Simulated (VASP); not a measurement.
Here is a VASP 6.6.1 calculation.

The input INCAR:

```
SYSTEM = Cr
ALGO = Fast
EDIFF = 1E-7
ENCUT = 520
GGA = PE
ISIF = 2
ISMEAR = 0
LASPH = .TRUE.
LCHARG = .TRUE.
LELF = .TRUE.
LREAL = .FALSE.
LVHAR = .TRUE.
LWAVE = .FALSE.
NBANDS = 12
NELM = 80
PREC = Accurate
SIGMA = 0.15
```

KPOINTS

```
k-points
0
G
  24 24 24
  0 0 0
```

POSCAR

```
Cr
1.0
   -1.4419500000      1.4419500000      1.3842720000
    1.4419500000     -1.4419500000      1.3842720000
    1.4419500000      1.4419500000     -1.3842720000
Cr
1
Direct
    0.0000000000      0.0000000000      0.0000000000
```

Potentials or basis: VASP PAW PBE potentials, release 64 (Cr_pv).

Launch:

```bash
$ cat potpaw_PBE.64/Cr_pv/POTCAR > POTCAR
$ mpirun -np 1 vasp_std > vasp.out
```

(1) Predict the band gap on the k mesh.

(2) Estimate the pressure.

## Answers

(1) zero (band 6 reaches 13.45 eV, above the bottom of band 7 at 10.16 eV).

(2) 0.7 GPa.

Caveat: the cell differs from its parent crystal (strain +0.000 along x and y, -0.040 along z); the run has no spin polarisation.

Time and hardware: the PBE single point behind this needed 54 s of wall time on one MPI rank of Intel Xeon 6975P-C (Granite Rapids). The host was shared with other jobs.
